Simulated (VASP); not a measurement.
# Be3Se2O (P6_3/mmc) in VASP: single point with PBE

Aim: the single point of Be3Se2O with PBE.

Everything below comes from runs of VASP 6.6.1. Logs are shortened: lines on timing, memory, paths and dates and some standing lists are left out, and cuts for length are marked.

### 1 The cell of the first run

It takes space group P6_3/mmc (No. 194, hexagonal). The conventional cell has a = 5.315 Å, b = 5.315 Å, c = 8.728 Å, α = 90.00°, β = 90.00°, γ = 120.00°. Within 4.0 Å of Be (site symmetry -6m2) lie 3 O at 3.07 Å and 6 Be at 3.35 Å and 6 Se at 3.41 Å. Within 2.1 Å of Be (site symmetry 3m) lie 1 Se at 1.54 Å. Se (site symmetry 3m) has 1 O at 1.49 Å and 1 Be at 1.54 Å within 2.0 Å. Within 2.0 Å of O (site symmetry -6m2) lie 2 Se at 1.49 Å.

The cell was generated, and may not be a known phase.

### 2 Single point, PBE, collinear spin, ferromagnetic start

File INCAR:

```
ALGO = Normal ; EDIFF = 1E-6
ENCUT = 520 ; GGA = PE
ISIF = 2 ; ISMEAR = 0
ISPIN = 2 ; LASPH = True
LCHARG = False ; LORBIT = 11
LREAL = False ; LWAVE = False
MAGMOM = 0 0 0 0 0 0 0 0 0 0 1 1 ; NBANDS = 40
NELM = 150 ; PREC = Accurate
SIGMA = 0.1
```

File KPOINTS:

```
k-points
0
Gamma
  6 6 2
```

File POSCAR:

```
Be3Se2O
1.0
    5.3147708600      0.0000000000      0.0000000000
   -2.6573854300      4.6027265800      0.0000000000
    0.0000000000      0.0000000000      8.7282378200
Be Se O
6 4 2
Direct
    0.0000000000      0.0000000000      0.2500000000
    0.0000000000      0.0000000000      0.7500000000
    0.3333333300      0.6666666700      0.5971134200
    0.3333333300      0.6666666700      0.9028865800
    0.6666666700      0.3333333300      0.4028865800
    0.6666666700      0.3333333300      0.0971134200
    0.3333333300      0.6666666700      0.4207811800
    0.3333333300      0.6666666700      0.0792188200
    0.6666666700      0.3333333300      0.5792188200
    0.6666666700      0.3333333300      0.9207811800
    0.3333333300      0.6666666700      0.2500000000
    0.6666666700      0.3333333300      0.7500000000
```

Potentials or basis: VASP PAW PBE potentials, release 64 (Be, Se, O).

Command:

```console
$ cat potpaw_PBE.64/Be/POTCAR potpaw_PBE.64/Se/POTCAR potpaw_PBE.64/O/POTCAR > POTCAR
$ mpirun -np 1 vasp_std > vasp.out
```

OUTCAR:

```text
EDIFF = 1E-6
   ENCUT = 520
   GGA = PE
   ISIF = 2
   ISMEAR = 0
   ISPIN = 2
   LASPH = True
   LORBIT = 11
   LREAL = False
   NELM = 150
   PREC = Accurate

 ion  position               nearest neighbor table
   1  0.000  0.000  0.250-
   2  0.000  0.000  0.750-
   3  0.333  0.667  0.597-   7 1.54
   4  0.333  0.667  0.903-   8 1.54
   5  0.667  0.333  0.403-   9 1.54
   6  0.667  0.333  0.097-  10 1.54
   7  0.333  0.667  0.421-  11 1.49   3 1.54
   8  0.333  0.667  0.079-  11 1.49   4 1.54
   9  0.667  0.333  0.579-  12 1.49   5 1.54
  10  0.667  0.333  0.921-  12 1.49   6 1.54
  11  0.333  0.667  0.250-   7 1.49   8 1.49
  12  0.667  0.333  0.750-   9 1.49  10 1.49

  LATTYP: Found a hexagonal cell.
 ALAT       =     5.3147708600
 C/A-ratio  =     1.6422604191

  Lattice vectors:

 A1 = (   5.3147708600,   0.0000000000,   0.0000000000)
 A2 = (  -2.6573854300,   4.6027265800,   0.0000000000)
 A3 = (   0.0000000000,   0.0000000000,   8.7282378200)

Analysis of symmetry for initial positions (statically):
=====================================================================
 Subroutine PRICEL returns:
 Original cell was already a primitive cell.

 Routine SETGRP: Setting up the symmetry group for a
 hexagonal supercell.

 Subroutine GETGRP returns: Found 24 space group operations
 (whereof 12 operations were pure point group operations)
 out of a pool of 24 trial point group operations.

The static configuration has the point symmetry D_3d.
 The point group associated with its full space group is D_6h.

Analysis of symmetry for dynamics (positions and initial velocities):
=====================================================================
 Subroutine PRICEL returns:
 Original cell was already a primitive cell.

 Routine SETGRP: Setting up the symmetry group for a
 hexagonal supercell.

 Subroutine GETGRP returns: Found 24 space group operations
 (whereof 12 operations were pure point group operations)
 out of a pool of 24 trial point group operations.

The dynamic configuration has the point symmetry D_3d.
 The point group associated with its full space group is D_6h.

Analysis of structural, dynamic, and magnetic symmetry:
[... 169 lines left out ...]

 E-fermi :   3.2876     XC(G=0):  -8.7490

 val. band max:        3.2799297113   @ k =   0.1667  -0.0000   0.0000
 cond. band min:       3.2927269927   @ k =   0.3333   0.1667   0.0000
 fundamental gap:      0.0127972813
 Fermi energy:         3.2875639204

 spin component 1

 k-point     1 :       0.0000    0.0000    0.0000
  band No.  band energies     occupation
      1     -23.1143      1.00000
      2     -23.0944      1.00000
      3     -15.3681      1.00000
      4     -15.0713      1.00000
      5     -10.3978      1.00000
      6      -8.9614      1.00000
[... 535 lines left out ...]
     35       7.3950      0.00000
     36       7.3950      0.00000
 Fermi energy:         3.2875639204

 spin component 2

 k-point     1 :       0.0000    0.0000    0.0000
  band No.  band energies     occupation
      1     -23.1143      1.00000
      2     -23.0944      1.00000
      3     -15.3680      1.00000
      4     -15.0713      1.00000
      5     -10.3977      1.00000
      6      -8.9613      1.00000
[... 535 lines left out ...]
     35       7.3953      0.00000
     36       7.3953      0.00000
 [bands above 36 left out]

------------------------ aborting loop because EDIFF is reached ----------------------------------------

  FORCE on cell =-STRESS in cart. coord.  units (eV):
  Direction    XX          YY          ZZ          XY          YZ          ZX
  --------------------------------------------------------------------------------------
  -------------------------------------------------------------------------------------
  Total        4.5891770      4.5891770    176.1280235      0.0000000     -0.0000000      0.0000000
  in kB       34.4365070     34.4365070   1321.6387112      0.0000000     -0.0000000      0.0000000
  external PRESSURE =     463.5039084 kB  Pullay stress =       0.0000000 kB

 VOLUME and BASIS-vectors are now :
 -----------------------------------------------------------------------------
  energy-cutoff  :      520.00
  volume of cell :      213.51
      direct lattice vectors                 reciprocal lattice vectors
     5.314770860  0.000000000  0.000000000     0.188154866  0.108631263  0.000000000
    -2.657385430  4.602726580  0.000000000     0.000000000  0.217262525  0.000000000
     0.000000000  0.000000000  8.728237820     0.000000000  0.000000000  0.114570664

 POSITION                                       TOTAL-FORCE (eV/Angst)
 -----------------------------------------------------------------------------------
      0.00000      0.00000      2.18206         0.000000      0.000000      0.000000
      0.00000      0.00000      6.54618         0.000000      0.000000      0.000000
     -0.00000      3.06848      5.21175         0.000000      0.000000     16.241516
     -0.00000      3.06848      7.88061         0.000000      0.000000    -16.241516
      2.65739      1.53424      3.51649        -0.000000      0.000000    -16.241516
      2.65739      1.53424      0.84763         0.000000      0.000000     16.241516
     -0.00000      3.06848      3.67268         0.000000      0.000000     -0.552337
     -0.00000      3.06848      0.69144         0.000000      0.000000      0.552337
      2.65739      1.53424      5.05556        -0.000000     -0.000000      0.552337
      2.65739      1.53424      8.03680        -0.000000     -0.000000     -0.552337
     -0.00000      3.06848      2.18206        -0.000000      0.000000      0.000000
      2.65739      1.53424      6.54618         0.000000     -0.000000      0.000000
 -----------------------------------------------------------------------------------
    total drift:                               -0.000012      0.000007     -0.000000

  FREE ENERGIE OF THE ION-ELECTRON SYSTEM (eV)
  ---------------------------------------------------
  free  energy   TOTEN  =        -8.6598902567 eV

  energy  without entropy=       -8.6247517559  energy(sigma->0) =       -8.64232101

 total charge

# of ion       s       p       d       tot
------------------------------------------
    1        0.538   0.113   0.000   0.652
    2        0.538   0.113   0.000   0.652
    3        0.502   0.878   0.000   1.380
    4        0.502   0.878   0.000   1.380
    5        0.502   0.878   0.000   1.380
    6        0.502   0.878   0.000   1.380
    7        1.472   2.696   0.301   4.470
    8        1.472   2.696   0.301   4.470
    9        1.472   2.696   0.301   4.470
   10        1.472   2.696   0.301   4.470
   11        1.586   3.889   0.000   5.475
   12        1.586   3.889   0.000   5.475
--------------------------------------------------
tot         12.146  22.302   1.205  35.653

 magnetization (x)

# of ion       s       p       d       tot
------------------------------------------
    1        0.000   0.000   0.000   0.000
    2        0.000   0.000   0.000   0.000
    3        0.000   0.000   0.000   0.000
    4        0.000   0.000   0.000   0.000
    5        0.000   0.000   0.000   0.000
    6        0.000   0.000   0.000   0.000
    7        0.000   0.000   0.000   0.000
    8        0.000   0.000   0.000   0.000
    9        0.000   0.000   0.000   0.000
   10        0.000   0.000   0.000   0.000
   11        0.000   0.000   0.000   0.000
   12        0.000   0.000   0.000   0.000
--------------------------------------------------
tot          0.000   0.000   0.000   0.000
```

OSZICAR:

```text
N       E                     dE             d eps       ncg     rms          rms(c)
DAV:   1     0.289582649106E+03    0.28958E+03   -0.19933E+04  2240   0.102E+03
DAV:   2     0.145875764459E+02   -0.27500E+03   -0.25470E+03  2856   0.208E+02
DAV:   3    -0.138503098715E+02   -0.28438E+02   -0.27615E+02  2968   0.720E+01
DAV:   4    -0.144364543866E+02   -0.58614E+00   -0.58051E+00  2848   0.108E+01
DAV:   5    -0.144476479581E+02   -0.11194E-01   -0.11187E-01  2880   0.145E+00    0.277E+01
DAV:   6    -0.899421122148E+01    0.54534E+01   -0.11399E+01  2712   0.161E+01    0.148E+01
DAV:   7    -0.864670314505E+01    0.34751E+00   -0.25519E+00  2528   0.631E+00    0.491E+00
DAV:   8    -0.865681787058E+01   -0.10115E-01   -0.19405E-01  2744   0.188E+00    0.188E+00
DAV:   9    -0.865880937704E+01   -0.19915E-02   -0.14454E-02  2736   0.593E-01    0.734E-01
DAV:  10    -0.865966599733E+01   -0.85662E-03   -0.28065E-03  2704   0.240E-01    0.197E-01
DAV:  11    -0.865976621544E+01   -0.10022E-03   -0.53959E-04  2712   0.118E-01    0.896E-02
DAV:  12    -0.865985795517E+01   -0.91740E-04   -0.15178E-04  2792   0.537E-02    0.339E-02
DAV:  13    -0.865987953165E+01   -0.21576E-04   -0.19844E-05  2656   0.242E-02    0.168E-02
DAV:  14    -0.865988890832E+01   -0.93767E-05   -0.94668E-06  2520   0.142E-02    0.838E-03
DAV:  15    -0.865989024294E+01   -0.13346E-05   -0.10473E-06  1960   0.524E-03    0.376E-03
DAV:  16    -0.865989025668E+01   -0.13741E-07   -0.56903E-07  1448   0.366E-03
   1 F= -.86598903E+01 E0= -.86423210E+01  d E =-.351385E-01  mag=     0.0005
```

Run time: 5.7 min. Hardware: 1 thread of Intel Xeon 8481C, shared host; peak memory 0.5 GiB.

Results:

```
Free energy                                           : -8.6599 eV
Pressure                                              : 46.4 GPa
Largest force                                         : 16.242 eV/Å
Band gap on the k mesh                                : zero (filled and empty bands overlap)
Net moment                                            : 0.00 μB per cell
Valence electrons inside the program's atomic spheres : Be 0.65, 1.38 (each value once); Se 4.47; O 5.47
```

Forces in eV/Å, atoms in the order of the input:
```
Be    0.000   0.000   0.000
Be    0.000   0.000   0.000
Be    0.000   0.000  16.242
Be    0.000   0.000 -16.242
Be    0.000   0.000 -16.242
Be    0.000   0.000  16.242
Se    0.000   0.000  -0.552
Se    0.000   0.000   0.552
Se    0.000   0.000   0.552
Se    0.000   0.000  -0.552
O     0.000   0.000   0.000
O     0.000   0.000   0.000
```

Levels at points of the mesh, in eV from the Fermi level:
Spin up:
```tsv
k point	band 22	band 23	band 24	band 25	band 26	band 27
(0.00, 0.00, 0.00)	-1.43	0.45	0.52	0.62	1.00	1.45
(0.50, 0.00, 0.00)	-0.62	-0.39	-0.15	0.85	0.92	1.09
(0.00, 0.00, 0.50)	-1.60	-0.10	-0.10	0.93	0.93	1.10
(0.50, 0.00, 0.50)	-1.03	-0.90	-0.90	0.47	0.47	1.27
```
Spin down:
| k point | band 20 | band 21 | band 22 | band 23 | band 24 | band 25 | band 26 | band 27 | band 28 | band 29 |
| --- | --- | --- | --- | --- | --- | --- | --- | --- | --- | --- |
| (0.00, 0.00, 0.00) | -2.78 | -1.43 | -1.43 | 0.45 | 0.52 | 0.62 | 1.00 | 1.45 | 1.45 | 1.66 |
| (0.50, 0.00, 0.00) | -2.20 | -1.92 | -0.62 | -0.39 | -0.15 | 0.85 | 0.92 | 1.09 | 1.33 | 1.59 |
| (0.00, 0.00, 0.50) | -1.60 | -1.60 | -1.60 | -0.10 | -0.10 | 0.93 | 0.93 | 1.10 | 1.10 | 1.10 |
| (0.50, 0.00, 0.50) | -1.95 | -1.03 | -1.03 | -0.90 | -0.90 | 0.47 | 0.47 | 1.27 | 1.27 | 2.02 |

Caveat: the stress differs along the axes, from 3 to 132 GPa; forces of over 1 eV/Å act on the atoms, so gaps and moduli don't describe the material at rest.
